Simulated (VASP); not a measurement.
# AcSiRu (P-6m2) in VASP: relaxation of shape and atoms at fixed volume with PBEsol

Aim: the relaxation of shape and atoms at fixed volume of AcSiRu with PBEsol.

All numbers are computed with VASP 6.6.1; they aren't measurements. Logs are shortened: lines on timing, memory, paths and dates and some standing lists are left out, and cuts for length are marked.

## Step 1: The cell of the first run

Symmetry: P-6m2, No. 187, hexagonal system. The conventional cell has a = 4.141 Å, b = 4.141 Å, c = 4.563 Å, α = 90.00°, β = 90.00°, γ = 120.00°. Ac (site symmetry -6m2) has 6 Ru at 3.30 Å and 6 Si at 3.30 Å and 6 Ac at 4.14 Å within 4.3 Å. Ru (site symmetry -6m2) has 3 Si at 2.39 Å and 6 Ac at 3.30 Å within 3.4 Å. Si (site symmetry -6m2) has 3 Ru at 2.39 Å and 6 Ac at 3.30 Å within 3.4 Å.

## Step 2: Relaxation of shape and atoms at fixed volume, PBEsol

The input, INCAR:

```
SYSTEM = AcSiRu
PREC = Accurate
ENCUT = 600
EDIFF = 1E-6
ISMEAR = 0
SIGMA = 0.05
LREAL = .False.
LASPH = .True.
NELM = 100
ALGO = Normal
ISIF = 4
LWAVE = .False.
LCHARG = .False.
GGA = PS
IBRION = 2
NSW = 60
EDIFFG = -0.01
```

The input, KPOINTS:

```
Automatic mesh
0
Gamma
  8 8 8
  0 0 0
```

The input, POSCAR:

```
AcSiRu
1.0
    4.1410234038      0.0000000000      0.0000000000
   -2.0705117019      3.5862314653      0.0000000000
    0.0000000000      0.0000000000      4.5632032398
Ac Ru Si
1 1 1
Direct
    0.0000000000      0.0000000000      0.0000000000
    0.6666666667      0.3333333333      0.5000000000
    0.3333333333      0.6666666667      0.5000000000
```

Potentials or basis: VASP PAW PBE potentials, release 64 (Ac, Ru_pv, Si).

Run with:

```console
$ cat potpaw_PBE.64/Ac/POTCAR potpaw_PBE.64/Ru_pv/POTCAR potpaw_PBE.64/Si/POTCAR > POTCAR
$ mpirun -np 1 vasp_std > vasp.out
```

OUTCAR:

```text
SYSTEM = AcSiRu
   PREC = Accurate
   ENCUT = 600
   EDIFF = 1E-6
   ISMEAR = 0
   LREAL = .False.
   LASPH = .True.
   NELM = 100
   ISIF = 4
   GGA = PS
   IBRION = 2
   NSW = 60
   EDIFFG = -0.01

 ion  position               nearest neighbor table
   1  0.000  0.000  0.000-   2 3.30   3 3.30   2 3.30   3 3.30   3 3.30   3 3.30   2 3.30   2 3.30
                             2 3.30   2 3.30   3 3.30   3 3.30
   2  0.667  0.333  0.500-   3 2.39   3 2.39   3 2.39   1 3.30   1 3.30   1 3.30   1 3.30   1 3.30
                             1 3.30
   3  0.333  0.667  0.500-   2 2.39   2 2.39   2 2.39   1 3.30   1 3.30   1 3.30   1 3.30   1 3.30
                             1 3.30

  LATTYP: Found a hexagonal cell.
 ALAT       =     4.1410234038
 C/A-ratio  =     1.1019506037

  Lattice vectors:

 A1 = (   4.1410234038,   0.0000000000,   0.0000000000)
 A2 = (  -2.0705117019,   3.5862314653,   0.0000000000)
 A3 = (   0.0000000000,   0.0000000000,   4.5632032398)

Analysis of symmetry for initial positions (statically):
=====================================================================
 Subroutine PRICEL returns:
 Original cell was already a primitive cell.

 Routine SETGRP: Setting up the symmetry group for a
 hexagonal supercell.

 Subroutine GETGRP returns: Found 12 space group operations
 (whereof 12 operations were pure point group operations)
 out of a pool of 24 trial point group operations.

The static configuration has the point symmetry D_3h.

Analysis of symmetry for dynamics (positions and initial velocities):
=====================================================================
 Subroutine PRICEL returns:
 Original cell was already a primitive cell.

 Routine SETGRP: Setting up the symmetry group for a
 hexagonal supercell.

 Subroutine GETGRP returns: Found 12 space group operations
 (whereof 12 operations were pure point group operations)
 out of a pool of 24 trial point group operations.

The dynamic configuration has the point symmetry D_3h.

 Subroutine INISYM returns: Found 12 space group operations
 (whereof 12 operations are pure point group operations),
 and found     1 'primitive' translations

----------------------------------------------------------------------------------------

                                     Primitive cell

  volume of cell :      67.7666

  direct lattice vectors                    reciprocal lattice vectors
     4.141023404  0.000000000  0.000000000     0.241486199  0.139422122  0.000000000
    -2.070511702  3.586231465  0.000000000     0.000000000  0.278844244  0.000000000
     0.000000000  0.000000000  4.563203240     0.000000000  0.000000000  0.219144304

  length of vectors
     4.141023404  4.141023404  4.563203240     0.278844244  0.278844244  0.219144304

  position of ions in fractional coordinates (direct lattice)
     0.000000000  0.000000000  0.000000000
     0.666666667  0.333333333  0.500000000
     0.333333333  0.666666667  0.500000000

  ion indices of the primitive-cell ions
   primitive index   ion index
                 1           1
                 2           2
                 3           3

----------------------------------------------------------------------------------------

 KPOINTS: Automatic mesh

Automatic generation of k-mesh.
 Grid dimensions read from file:
 generate k-points for:    8    8    8

 Generating k-lattice:

  Cartesian coordinates                     Fractional coordinates (reciprocal lattice)
     0.030185775  0.017427765  0.000000000     0.125000000 -0.000000000  0.000000000
     0.000000000  0.034855530  0.000000000     0.000000000  0.125000000  0.000000000
     0.000000000  0.000000000  0.027393038     0.000000000  0.000000000  0.125000000

  Length of vectors
     0.034855530  0.034855530  0.027393038

  Shift w.r.t. Gamma in fractional coordinates (k-lattice)
     0.000000000  0.000000000  0.000000000

 Subroutine IBZKPT returns following result:
 ===========================================

 Found     50 irreducible k-points:

 Following reciprocal coordinates:
            Coordinates               Weight
  0.000000  0.000000  0.000000      1.000000
  0.125000 -0.000000  0.000000      6.000000
  0.250000 -0.000000  0.000000      6.000000
  0.375000 -0.000000  0.000000      6.000000
  0.500000 -0.000000  0.000000      3.000000
  0.125000  0.125000  0.000000      6.000000
[... 16 lines left out ...]
  0.250000 -0.000000  0.250000     12.000000
  0.375000 -0.000000  0.250000     12.000000
 [... further k-points ...]
   k-points           NKPTS =     50   k-points in BZ     NKDIM =     50   number of bands    NBANDS=     18
   number of dos      NEDOS =    301   number of ions     NIONS =      3
   total plane-waves  NPLWV =  46656
   dimension x,y,z NGX =    36 NGY =   36 NGZ =   36
   dimension x,y,z NGXF=    72 NGYF=   72 NGZF=   72
   ions per type =               1   1   1
   NGX,Y,Z   is equivalent  to a cutoff of  14.45, 14.45, 13.12 a.u.
   NGXF,Y,Z  is equivalent  to a cutoff of  28.91, 28.91, 26.23 a.u.
 SYSTEM =  AcSiRu
   PREC   = accura    normal or accurate (medium, high low for compatibility)
   ISTART =      0    job   : 0-new  1-cont  2-samecut
   ICHARG =      2    charge: 1-file 2-atom 10-const
   ISPIN  =      1    spin polarized calculation?
   LNONCOLLINEAR =      F non collinear calculations
   LSORBIT =      F    spin-orbit coupling
   LASPH  =      T    aspherical Exc in radial PAW
   ENCUT  =  600.0 eV  44.10 Ry    6.64 a.u.   8.27  8.27  9.11*2*pi/ulx,y,z
   NELM   =    100;   NELMIN=  2; NELMDL= -5     # of ELM steps
   EDIFF  = 0.1E-05   stopping-criterion for ELM
   LREAL  =      F    real-space projection
   EDIFFG = -.1E-01   stopping-criterion for IOM
   NSW    =     60    number of steps for IOM
   IBRION =      2    ionic relax: 0-MD 1-quasi-New 2-CG
   NFREE  =      1    steps in history (QN), initial steepest desc. (CG)
   ISIF   =      4    stress and relaxation
   ISYM   =      2    0-nonsym 1-usesym 2-fastsym
   POTIM  = 0.5000    time-step for ionic-motion
   TEBEG  =    0.0;   TEEND  =   0.0 temperature during run
   PSTRESS=    0.0 pullay stress
   NELECT =      29.0000    total number of electrons
   NUPDOWN=      -1.0000    fix difference up-down
   EMIN   =  10.00;   EMAX   =-10.00  energy-range for DOS
[... 5 lines left out ...]
     AMIX     =   0.40;   BMIX     =  1.00
     AMIX_MAG =   1.60;   BMIX_MAG =  1.00
  volume/ion in A,a.u.               =      22.59       152.44
  Fermi-wavevector in a.u.,A,eV,Ry     =   1.233679  2.331316 20.707581  1.521964
  Thomas-Fermi vector in A             =   2.368400
   LORBIT       =      0    0 simple, 1 ext, 2 COOP (PROOUT), +10 PAW based schemes
   GGA     = PS    functional components
   LHFCALC =     F    Hartree Fock is set to
   AEXX    =    0.0000 exact exchange contribution
   IVDW    =     0    specifies the selected vdW correction
   LEPSILON=     F    determine dielectric tensor
   LRPA    =     F    only Hartree local field effects (RPA)
 conjugate gradient relaxation of ions
 non-spin polarized calculation
 Gauss-broadening in eV      SIGMA  =   0.05
  energy-cutoff  :      600.00
  volume of cell :       67.77
 maximum number of plane-waves:      2276
 NGX is ok and might be reduce to    36
   NGX = 17   NGY = 17   NGZ = 19

--------------------------------------- Ionic step        1  -------------------------------------------

 number of electron      29.0000005 magnetization

 Free energy of the ion-electron system (eV)
  ---------------------------------------------------
  ext. energy  EPLUGINS =         0.00000000
  ---------------------------------------------------
  free energy    TOTEN  =       -21.94916093 eV

  energy without entropy =      -21.94309159  energy(sigma->0) =      -21.94612626

------------------------ aborting loop because EDIFF is reached ----------------------------------------

  FORCE on cell =-STRESS in cart. coord.  units (eV):
  Direction    XX          YY          ZZ          XY          YZ          ZX
  --------------------------------------------------------------------------------------
  -------------------------------------------------------------------------------------
  Total       -0.1635544     -0.1635544     -0.0152601      0.0000000      0.0000000      0.0000000
  in kB       -3.8668473     -3.8668473     -0.3607889      0.0000000      0.0000000      0.0000000
  external PRESSURE =      -2.6981611 kB  Pullay stress =       0.0000000 kB

 VOLUME and BASIS-vectors are now :
 -----------------------------------------------------------------------------
  energy-cutoff  :      600.00
  volume of cell :       67.77
      direct lattice vectors                 reciprocal lattice vectors
     4.141023404  0.000000000  0.000000000     0.241486199  0.139422122  0.000000000
    -2.070511702  3.586231465  0.000000000     0.000000000  0.278844244  0.000000000
     0.000000000  0.000000000  4.563203240     0.000000000  0.000000000  0.219144304
[... 38 lines left out ...]
 POSITION                                       TOTAL-FORCE (eV/Angst)
 -----------------------------------------------------------------------------------
      2.06887      3.58338     -0.00000        -0.000000     -0.000000      0.000000
      2.06887      1.19446      2.28523        -0.000000     -0.000000      0.000000
     -0.00000      2.38892      2.28523         0.000000      0.000000      0.000000
 -----------------------------------------------------------------------------------
    total drift:                                0.000000     -0.000000      0.000000

  FREE ENERGIE OF THE ION-ELECTRON SYSTEM (eV)
  ---------------------------------------------------
  free  energy   TOTEN  =       -21.9493422063 eV

  energy  without entropy=      -21.9430188546  energy(sigma->0) =      -21.94618053

--------------------------------------- Ionic step        3  -------------------------------------------

 number of electron      29.0000006 magnetization

 Free energy of the ion-electron system (eV)
  ---------------------------------------------------
  ext. energy  EPLUGINS =         0.00000000
  ---------------------------------------------------
  free energy    TOTEN  =       -21.94942384 eV

  energy without entropy =      -21.94281274  energy(sigma->0) =      -21.94611829

 E-fermi :   8.3153     XC(G=0): -11.1195

 val. band max:        8.3108887960   @ k =   0.3750  -0.0000   0.3750
 cond. band min:       8.3384657105   @ k =   0.5000  -0.0000   0.3750
 fundamental gap:      0.0275769145
 Fermi energy:         8.3152819846

 k-point     1 :       0.0000    0.0000    0.0000
  band No.  band energies     occupation
      1     -33.7657      2.00000
      2     -33.7657      2.00000
      3     -33.5353      2.00000
      4     -26.3995      2.00000
      5      -6.2526      2.00000
      6      -5.9515      2.00000
[... 10 lines left out ...]
     17       9.5901      0.00000
     18      11.9285      0.00000
[... 463 lines left out ...]
 k-point    24 :       0.3750   -0.0000    0.2500
  band No.  band energies     occupation
      1     -33.7733      2.00000
      2     -33.7673      2.00000
      3     -33.5352      2.00000
      4     -26.3580      2.00000
      5      -6.7193      2.00000
      6      -6.3038      2.00000
[... 10 lines left out ...]
     17       9.3470      0.00000
     18      11.5236      0.00000

 [... further k-points ...]
[... 5 lines left out ...]
  --------------------------------------------------------------------------------------
  -------------------------------------------------------------------------------------
  Total       -0.0532644     -0.0532644     -0.0537109      0.0000000      0.0000000      0.0000000
  in kB       -1.2593080     -1.2593080     -1.2698647      0.0000000      0.0000000      0.0000000
  external PRESSURE =      -1.2628269 kB  Pullay stress =       0.0000000 kB

 VOLUME and BASIS-vectors are now :
 -----------------------------------------------------------------------------
  energy-cutoff  :      600.00
  volume of cell :       67.77
      direct lattice vectors                 reciprocal lattice vectors
     4.133143770 -0.000000000  0.000000000     0.241946580  0.139687923 -0.000000000
    -2.066571885  3.579407503 -0.000000000     0.000000000  0.279375846 -0.000000000
     0.000000000  0.000000000  4.580618866     0.000000000  0.000000000  0.218311112

 POSITION                                       TOTAL-FORCE (eV/Angst)
 -----------------------------------------------------------------------------------
      0.00000      0.00000      4.58062         0.000000      0.000000      0.000000
      2.06657      1.19314      2.29031        -0.000000     -0.000000      0.000000
     -0.00000      2.38627      2.29031        -0.000000      0.000000      0.000000
 -----------------------------------------------------------------------------------
    total drift:                                0.000000     -0.000000      0.000000

  FREE ENERGIE OF THE ION-ELECTRON SYSTEM (eV)
  ---------------------------------------------------
  free  energy   TOTEN  =       -21.9494238373 eV

  energy  without entropy=      -21.9428127405  energy(sigma->0) =      -21.94611829

 reached required accuracy - stopping structural energy minimisation
```

Wall time 2 min (1 thread of Intel Xeon Platinum 8259CL at 2.50GHz (Skylake/Cascade Lake), shared host); peak memory 0.28 GiB.

What came out:

| Item | Value |
| --- | --- |
| Free energy | -21.9494 eV |
| Energy gained by relaxing | 0.1 meV/atom |
| Ionic steps | 3 |
| Pressure after relaxing | -0.1 GPa |
| Band gap on the k mesh | zero (an odd number of electrons rules out a gap without spin polarisation) |

Step by step:
| step | energy change (eV) | largest force (eV/Å) | pressure (GPa) | volume (Å³) |
| --- | --- | --- | --- | --- |
| 1 | 0.0000 | 0.0000 | -0.27 | 67.77 |
| 2 | -0.0002 | 0.0000 | -0.20 | 67.77 |
| 3 | -0.0003 | 0.0000 | -0.13 | 67.77 |

Final structure:
```
Ac Ru Si
1.0
     4.13314    0.00000    0.00000
    -2.06657    3.57941    0.00000
     0.00000    0.00000    4.58062
Ac Ru Si
1 1 1
Cartesian
  0.0000 0.0000 4.5806
  2.0666 1.1931 2.2903
  0.0000 2.3863 2.2903
```

Caveat: the PAW data sets were made with another functional, which shifts forces and pressure a little; spin-orbit coupling is left out, which moves the levels of the heavy elements.

The gap in the log of VASP goes by the Fermi energy; the results here count the filled bands.